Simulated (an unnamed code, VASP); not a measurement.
**InP2 in VASP and in the unnamed code**

```
CELL_PARAMETERS angstrom
0.00000 5.75728 5.75728
5.75728 0.00000 5.75728
5.75728 5.75728 0.00000
ATOMIC_POSITIONS crystal
In 0.00000 0.00000 0.00000
In 0.25000 0.25000 0.25000
P 0.12500 0.12500 0.12500
P 0.62500 0.12500 0.12500
P 0.12500 0.12500 0.62500
P 0.12500 0.62500 0.12500
```

Alike in both runs: task relaxation of cell and atoms; functional PBE; k mesh 6 × 6 × 6; occupations gaussian, width 0.1 eV; no spin polarisation.

|  | VASP | unnamed code |
| --- | --- | --- |
| version | VASP 6.6.1 | unnamed code |
| potentials or method | VASP PAW PBE potentials, release 64 (In_d, P) | scalar-relativistic, plane waves, PAW |
| plane-wave cutoff (eV) | 500 | 420 |
| valence electrons in the cell | 46 | 46 |

VASP gave:

| Quantity | Value |
| --- | --- |
| gap on the k mesh at the Fermi level, each at its own relaxed structure (eV) | none |
| relaxed volume (Å³/atom) | 63.85 |
| relaxed length of the cell vector where the two differ most in proportion (Å) | 8.152 |

**Question.** What did the unnamed code give for the same quantities?

**Answer.** gap on the k mesh at the Fermi level, each at its own relaxed structure (eV): none; relaxed volume (Å³/atom): 63.87; relaxed length of the cell vector where the two differ most in proportion (Å): 8.153.

A gap of «none» marks a metal or a gap that the smearing closes.

Cost of the runs:

|  | VASP | unnamed code |
| --- | --- | --- |
| wall time | not given | 16 s |
| run on | 1 core | 1 thread |
| processor | virtual AMD Turin | AMD EPYC 9R45 (Zen 5) |
| launch command | `mpirun -np 1 vasp_std > vasp.out` | `dft run input.yaml --threads 1 --pin off --max-ram 2560MiB --backend cpu --events-out ev --progress --plain --runs-dir out` |

Each time is that of a single run on a host shared with other jobs, which can slow it. The unnamed code's time covers its whole relaxation, of 3 steps. The unnamed code was a development build. These times show the scale of the cost.
